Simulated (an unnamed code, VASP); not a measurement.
# Two plane-wave programs on K6SbP

```
CELL_PARAMETERS angstrom
0.00000 5.46837 5.46837
5.46837 0.00000 5.46837
5.46837 5.46837 0.00000
ATOMIC_POSITIONS crystal
K 0.75000 0.25000 0.25000
K 0.25000 0.75000 0.25000
K 0.25000 0.75000 0.75000
K 0.75000 0.25000 0.75000
K 0.25000 0.25000 0.75000
K 0.75000 0.75000 0.25000
Sb 0.50000 0.50000 0.50000
P 0.00000 0.00000 0.00000
```

Change from the starting cell: species swapped into the CaPbF6 type (Fm-3m, No. 225).

Alike in both runs: task relaxation of cell and atoms; functional PBE; k mesh 4 × 4 × 4; occupations gaussian, width 0.1 eV; no spin polarisation.

|  | VASP | unnamed code |
| --- | --- | --- |
| version | VASP 6.6.1 | unnamed code |
| potentials or method | VASP PAW PBE potentials, release 64 (K_sv, Sb, P) | scalar-relativistic, plane waves, PAW |
| plane-wave cutoff (eV) | 600 | 420 |
| valence electrons in the cell | 64 | 74 |

VASP gave:

| Item | Value |
| --- | --- |
| gap on the k mesh at the Fermi level, each at its own relaxed structure (eV) | none |
| relaxed volume (Å³/atom) | 72.06 |
| relaxed length of the cell vector where the two differ most in proportion (Å) | 9.342 |

Q: What did the unnamed code give for the same quantities?

A: gap on the k mesh at the Fermi level, each at its own relaxed structure (eV): none; relaxed volume (Å³/atom): 70.66; relaxed length of the cell vector where the two differ most in proportion (Å): 9.281.

A gap of «none» marks a metal or a gap that the smearing closes. VASP's potentials hold 64 valence electrons a cell and the unnamed code's 74, so a difference there can come from the potentials and not from the codes.

Spin-orbit coupling is off throughout. Noted on VASP's run: the volume moved by over 15 %.

How long it took:

- unnamed code: 82 s of wall time on 1 thread of an Arm Neoverse V2, started by `dft run input.yaml --threads 1 --pin off --max-ram 2048MiB --backend cpu --events-out ev --progress --plain --runs-dir out`.

Each run was timed once on a shared host, so it is rough. The unnamed code's time covers its whole relaxation, of 9 steps. The unnamed code was a development build. These times show the scale of the cost.
